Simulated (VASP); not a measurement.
# C (P1) in VASP: single point with r2SCAN

Aim: the single point of C with r2SCAN.

All numbers are computed with VASP 6.6.1; they aren't measurements. Logs are shortened: lines on timing, memory, paths and dates and some standing lists are left out, and cuts for length are marked.

**1. The cell of the first run**

The typed cell holds 8 atoms: a = 4.387 Å, b = 4.387 Å, c = 4.387 Å, α = 68.09°, β = 68.09°, γ = 68.09°.

**2. Single point, r2SCAN (atoms moved at random)**

Contents of POSCAR:

```
C
1.0
   -2.4560526930     -1.4180026834      3.3470108394
    2.4560526930     -1.4180026834      3.3470108394
    0.0000000000      2.8360053668      3.3470108394
C
8
Direct
    0.1488538426      0.1410539653      0.1714004767
    0.6851123317      0.6611280854      0.1534124699
    0.6601884659      0.1660731200      0.6714864367
    0.1687447888      0.6670137121      0.6555249901
    0.8365920078      0.8240747032      0.8499917210
    0.3525027518      0.3355264006      0.8359802208
    0.3159318682      0.8656925056      0.3073783688
    0.8320739431      0.3394375077      0.3548253161
```

Contents of INCAR.step1:

```
ALGO     = Normal         # electronic algorithm
EDIFF    = 1E-4           # SCF threshold, eV
ENCUT    = 520            # plane-wave cutoff, eV
GGA      = PE             # functional
ISMEAR   = 0              # smearing method
LASPH    = True           # aspherical terms in the spheres
LCHARG   = False          # write CHGCAR
LREAL    = False          # projectors in reciprocal space
LWAVE    = True           # write WAVECAR
NBANDS   = 26             # bands
NELM     = 80             # most SCF steps
PREC     = Accurate       # precision mode
SIGMA    = 0.05           # smearing width, eV
```

Contents of INCAR.step2:

```
ALGO     = Normal         # electronic algorithm
EDIFF    = 1E-6           # SCF threshold, eV
ENCUT    = 520            # plane-wave cutoff, eV
ISIF     = 2              # what is computed and relaxed
ISMEAR   = 0              # smearing method
ISTART   = 1            
LASPH    = True           # aspherical terms in the spheres
LCHARG   = False          # write CHGCAR
LMIXTAU  = True         
LREAL    = False          # projectors in reciprocal space
LWAVE    = False          # write WAVECAR
METAGGA  = R2SCAN         # meta-GGA
NBANDS   = 26             # bands
NELM     = 80             # most SCF steps
PREC     = Accurate       # precision mode
SIGMA    = 0.05           # smearing width, eV
```

Contents of KPOINTS:

```
k-points
0
Gamma
  6 6 6
```

Potentials or basis: VASP PAW PBE potentials, release 64 (C).

Started as:

```sh
> cat potpaw_PBE.64/C/POTCAR > POTCAR
> cp INCAR.step1 INCAR
> mpirun -np 1 vasp_std > vasp.out
> cp INCAR.step2 INCAR
> mpirun -np 1 vasp_std > vasp.out
```

OUTCAR:

```text
EDIFF = 1E-6
   ENCUT = 520
   ISIF = 2
   ISMEAR = 0
   ISTART = 1
   LASPH = True
   LREAL = False
   METAGGA = R2SCAN
   NELM = 80
   PREC = Accurate

 ion  position               nearest neighbor table
   1  0.149  0.141  0.171-   7 1.22   8 1.46   6 1.53
   2  0.685  0.661  0.153-   5 1.31   8 1.42   7 1.56
   3  0.660  0.166  0.671-   6 1.35   8 1.39   5 1.47
   4  0.169  0.667  0.656-   5 1.44   6 1.46   7 1.48
   5  0.837  0.824  0.850-   2 1.31   4 1.44   3 1.47
   6  0.353  0.336  0.836-   3 1.35   4 1.46   1 1.53
   7  0.316  0.866  0.307-   1 1.22   4 1.48   2 1.56
   8  0.832  0.339  0.355-   3 1.39   2 1.42   1 1.46

  LATTYP: Found a trigonal (rhomboedric) cell.
 ALAT       =     4.3869588555
 COS(alpha) =     0.3731289219

  Lattice vectors:

 A1 = (  -2.4560526930,  -1.4180026834,   3.3470108394)
 A2 = (   2.4560526930,  -1.4180026834,   3.3470108394)
 A3 = (   0.0000000000,   2.8360053668,   3.3470108394)

Analysis of symmetry for initial positions (statically):
=====================================================================
 Subroutine PRICEL returns:
 Original cell was already a primitive cell.

 Routine SETGRP: Setting up the symmetry group for a
 trigonal (rhombohedral) supercell.

 Subroutine GETGRP returns: Found  1 space group operations
 (whereof  1 operations were pure point group operations)
 out of a pool of 12 trial point group operations.

The static configuration has the point symmetry C_1 .

Analysis of symmetry for dynamics (positions and initial velocities):
=====================================================================
 Subroutine PRICEL returns:
 Original cell was already a primitive cell.

 Routine SETGRP: Setting up the symmetry group for a
 trigonal (rhombohedral) supercell.

 Subroutine GETGRP returns: Found  1 space group operations
 (whereof  1 operations were pure point group operations)
 out of a pool of 12 trial point group operations.

The dynamic configuration has the point symmetry C_1 .

 Subroutine INISYM returns: Found  1 space group operations
 (whereof  1 operations are pure point group operations),
 and found     1 'primitive' translations

----------------------------------------------------------------------------------------

                                     Primitive cell

  volume of cell :      69.9396

  direct lattice vectors                    reciprocal lattice vectors
    -2.456052693 -1.418002683  3.347010839    -0.203578694 -0.117536214  0.099591352
     2.456052693 -1.418002683  3.347010839     0.203578694 -0.117536214  0.099591352
     0.000000000  2.836005367  3.347010839     0.000000000  0.235072428  0.099591352

  length of vectors
     4.386958856  4.386958856  4.386958855     0.255298812  0.255298812  0.255298812

  position of ions in fractional coordinates (direct lattice)
     0.148853843  0.141053965  0.171400477
     0.685112332  0.661128085  0.153412470
     0.660188466  0.166073120  0.671486437
     0.168744789  0.667013712  0.655524990
     0.836592008  0.824074703  0.849991721
     0.352502752  0.335526401  0.835980221
     0.315931868  0.865692506  0.307378369
     0.832073943  0.339437508  0.354825316

  ion indices of the primitive-cell ions
   primitive index   ion index
                 1           1
                 2           2
                 3           3
                 4           4
                 5           5
                 6           6
                 7           7
                 8           8

----------------------------------------------------------------------------------------

 KPOINTS: k-points

Automatic generation of k-mesh.
 Grid dimensions read from file:
 generate k-points for:    6    6    6

 Generating k-lattice:

  Cartesian coordinates                     Fractional coordinates (reciprocal lattice)
    -0.033929782 -0.019589369  0.016598559     0.166666667  0.000000000  0.000000000
     0.033929782 -0.019589369  0.016598559     0.000000000  0.166666667  0.000000000
     0.000000000  0.039178738  0.016598559     0.000000000  0.000000000  0.166666667

  Length of vectors
     0.042549802  0.042549802  0.042549802

  Shift w.r.t. Gamma in fractional coordinates (k-lattice)
     0.000000000  0.000000000  0.000000000

 Subroutine IBZKPT returns following result:
 ===========================================

 Found    112 irreducible k-points:

 Following reciprocal coordinates:
            Coordinates               Weight
  0.000000  0.000000  0.000000      1.000000
  0.166667 -0.000000  0.000000      2.000000
 -0.000000  0.166667  0.000000      2.000000
  0.000000  0.000000  0.166667      2.000000
  0.333333 -0.000000  0.000000      2.000000
 -0.000000  0.333333  0.000000      2.000000
[... 16 lines left out ...]
 -0.166667  0.500000  0.000000      2.000000
  0.166667  0.000000  0.500000      2.000000
 [... further k-points ...]
   k-points           NKPTS =    112   k-points in BZ     NKDIM =    112   number of bands    NBANDS=     26
   number of dos      NEDOS =    301   number of ions     NIONS =      8
   total plane-waves  NPLWV =  46656
   dimension x,y,z NGX =    36 NGY =   36 NGZ =   36
   dimension x,y,z NGXF=    72 NGYF=   72 NGZF=   72
   ions per type =               8
   NGX,Y,Z   is equivalent  to a cutoff of  13.64, 13.64, 13.64 a.u.
   NGXF,Y,Z  is equivalent  to a cutoff of  27.28, 27.28, 27.28 a.u.
 SYSTEM =  unknown system
   PREC   = accura    normal or accurate (medium, high low for compatibility)
   ISTART =      1    job   : 0-new  1-cont  2-samecut
   ICHARG =      0    charge: 1-file 2-atom 10-const
   ISPIN  =      1    spin polarized calculation?
   LNONCOLLINEAR =      F non collinear calculations
   LSORBIT =      F    spin-orbit coupling
   LASPH  =      T    aspherical Exc in radial PAW
   ENCUT  =  520.0 eV  38.22 Ry    6.18 a.u.   8.16  8.16  8.16*2*pi/ulx,y,z
   NELM   =     80;   NELMIN=  2; NELMDL=  0     # of ELM steps
   EDIFF  = 0.1E-05   stopping-criterion for ELM
   LREAL  =      F    real-space projection
[... 7 lines left out ...]
   TEBEG  =    0.0;   TEEND  =   0.0 temperature during run
   PSTRESS=    0.0 pullay stress
   NELECT =      32.0000    total number of electrons
   NUPDOWN=      -1.0000    fix difference up-down
   EMIN   =  10.00;   EMAX   =-10.00  energy-range for DOS
   EFERMI =   0.00;   METHOD = LEGACY
   ISMEAR =     0;   SIGMA  =   0.05  broadening in eV -4-tet -1-fermi 0-gaus
   EFERMI_NEDOS =   21; number of points for ismear=-14 and -15
   IALGO  =     38    algorithm
   IMIX   =      4    mixing-type and parameters
     AMIX     =   0.40;   BMIX     =  1.00
     AMIX_MAG =   1.60;   BMIX_MAG =  1.00
  volume/ion in A,a.u.               =       8.74        59.00
  Fermi-wavevector in a.u.,A,eV,Ry     =   1.261490  2.383870 21.651724  1.591357
  Thomas-Fermi vector in A             =   2.394946
   LORBIT       =      0    0 simple, 1 ext, 2 COOP (PROOUT), +10 PAW based schemes
   METAGGA = R2SCAN    functional components
   LHFCALC =     F    Hartree Fock is set to
   AEXX    =    0.0000 exact exchange contribution
   IVDW    =     0    specifies the selected vdW correction
   LEPSILON=     F    determine dielectric tensor
   LRPA    =     F    only Hartree local field effects (RPA)
 non-spin polarized calculation
 Gauss-broadening in eV      SIGMA  =   0.05
  energy-cutoff  :      520.00
  volume of cell :       69.94
 maximum number of plane-waves:      1902
 NGX is ok and might be reduce to    36

 number of electron      32.0000000 magnetization

 Free energy of the ion-electron system (eV)
  ---------------------------------------------------
  ext. energy  EPLUGINS =         0.00000000
  ---------------------------------------------------
  free energy    TOTEN  =       -77.06551008 eV

  energy without entropy =      -77.06551008  energy(sigma->0) =      -77.06551008

 E-fermi :   4.6386     XC(G=0): -11.1592

 val. band max:        4.4561438970   @ k =   0.3333  -0.0000  -0.3333
 cond. band min:       4.8208862751   @ k =   0.3333  -0.0000  -0.3333
 fundamental gap:      0.3647423781
 Fermi energy:         4.6385520928

 k-point     1 :       0.0000    0.0000    0.0000
  band No.  band energies     occupation
      1     -16.3271      2.00000
      2     -11.5141      2.00000
      3     -10.8579      2.00000
      4     -10.2698      2.00000
      5      -9.3726      2.00000
      6      -9.0646      2.00000
[... 18 lines left out ...]
     25      14.9524      0.00000
     26      16.9940      0.00000

 k-point     2 :       0.1667   -0.0000    0.0000
  band No.  band energies     occupation
      1     -16.1459      2.00000
      2     -12.2493      2.00000
      3     -11.3590      2.00000
      4     -10.4333      2.00000
      5      -9.2473      2.00000
      6      -8.1424      2.00000
[... 18 lines left out ...]
     25      15.4136      0.00000
     26      16.3410      0.00000

 k-point     3 :      -0.0000    0.1667    0.0000
  band No.  band energies     occupation
      1     -16.1495      2.00000
      2     -12.1405      2.00000
      3     -11.4840      2.00000
      4     -10.6028      2.00000
      5      -8.8556      2.00000
      6      -8.0971      2.00000
[... 18 lines left out ...]
     25      15.0216      0.00000
     26      16.1317      0.00000

 k-point     4 :       0.0000    0.0000    0.1667
  band No.  band energies     occupation
      1     -16.1465      2.00000
      2     -12.1794      2.00000
      3     -11.5240      2.00000
      4     -10.3847      2.00000
      5      -9.0898      2.00000
      6      -8.1818      2.00000
[... 18 lines left out ...]
     25      15.3525      0.00000
     26      16.3629      0.00000
[... 496 lines left out ...]
      1     -15.0842      2.00000
      2     -14.0061      2.00000
      3     -12.8600      2.00000
      4     -10.0919      2.00000
      5      -8.0723      2.00000
      6      -5.7406      2.00000
[... 18 lines left out ...]
     25      14.6350      0.00000
     26      15.9882      0.00000

 k-point    23 :      -0.1667    0.5000    0.0000
  band No.  band energies     occupation
      1     -15.0870      2.00000
      2     -13.9948      2.00000
      3     -12.8735      2.00000
      4     -10.1306      2.00000
      5      -7.9029      2.00000
      6      -5.7964      2.00000
[... 18 lines left out ...]
     25      14.7553      0.00000
     26      15.8349      0.00000

 k-point    24 :       0.1667    0.0000    0.5000
  band No.  band energies     occupation
      1     -15.0519      2.00000
      2     -14.0567      2.00000
      3     -12.8720      2.00000
      4      -9.9987      2.00000
      5      -8.1229      2.00000
      6      -5.7408      2.00000
[... 18 lines left out ...]
     25      15.4264      0.00000
     26      15.9677      0.00000

 [... further k-points ...]
[... 5 lines left out ...]
  --------------------------------------------------------------------------------------
  -------------------------------------------------------------------------------------
  Total        7.3963358      5.0056787     -0.2313447     -2.7333979      0.4619636     -0.5912374
  in kB      169.4353808    114.6701681     -5.2996472    -62.6167241     10.5826707    -13.5440760
  external PRESSURE =      92.9353006 kB  Pullay stress =       0.0000000 kB

 VOLUME and BASIS-vectors are now :
 -----------------------------------------------------------------------------
  energy-cutoff  :      520.00
  volume of cell :       69.94
      direct lattice vectors                 reciprocal lattice vectors
    -2.456052693 -1.418002683  3.347010839    -0.203578694 -0.117536214  0.099591352
     2.456052693 -1.418002683  3.347010839     0.203578694 -0.117536214  0.099591352
     0.000000000  2.836005367  3.347010839     0.000000000  0.235072428  0.099591352

 POSITION                                       TOTAL-FORCE (eV/Angst)
 -----------------------------------------------------------------------------------
     -0.01916      0.07500      1.54400        10.202607     -7.919057      2.241723
     -0.05891     -1.47389      5.01935         3.468578      5.638851      0.482197
     -1.21357      0.73270      5.01298        -2.291378      0.287832      1.092615
      1.22377      0.67396      4.99134        -0.175385      0.380730      1.086168
     -0.03074      0.05575      8.40320        -0.383014     -6.237172     -0.939865
     -0.04169      1.39522      5.10088         4.070623      1.822244     -2.196913
      1.35024     -0.80382      4.98371       -13.876756      7.882034      0.364610
     -1.20994     -0.65492      5.10867        -1.015274     -1.855461     -2.130534
 -----------------------------------------------------------------------------------
    total drift:                                0.000023      0.000221     -0.000182

  FREE ENERGIE OF THE ION-ELECTRON SYSTEM (eV)
  ---------------------------------------------------
  free  energy   TOTEN  =       -77.0655100839 eV

  energy  without entropy=      -77.0655100831  energy(sigma->0) =      -77.06551008
```

It took 18 min on 1 thread of AMD EPYC 7R43 (Zen 3), shared host; peak memory 0.25 GiB.

What came out:

| Property | Result |
| --- | --- |
| Free energy | -77.0655 eV |
| Pressure | 9.3 GPa |
| Largest force | 15.963 eV/Å |

Forces on the atoms (eV/Å):
```
C    10.203  -7.919   2.242
C     3.469   5.639   0.482
C    -2.291   0.288   1.093
C    -0.175   0.381   1.086
C    -0.383  -6.237  -0.940
C     4.071   1.822  -2.197
C   -13.877   7.882   0.365
C    -1.015  -1.855  -2.131
```

Caveat: the cell differs from its parent crystal (atoms moved at random); the stress differs along the axes, from -1 to 17 GPa; the PAW data sets were made with another functional, which shifts forces and pressure a little.
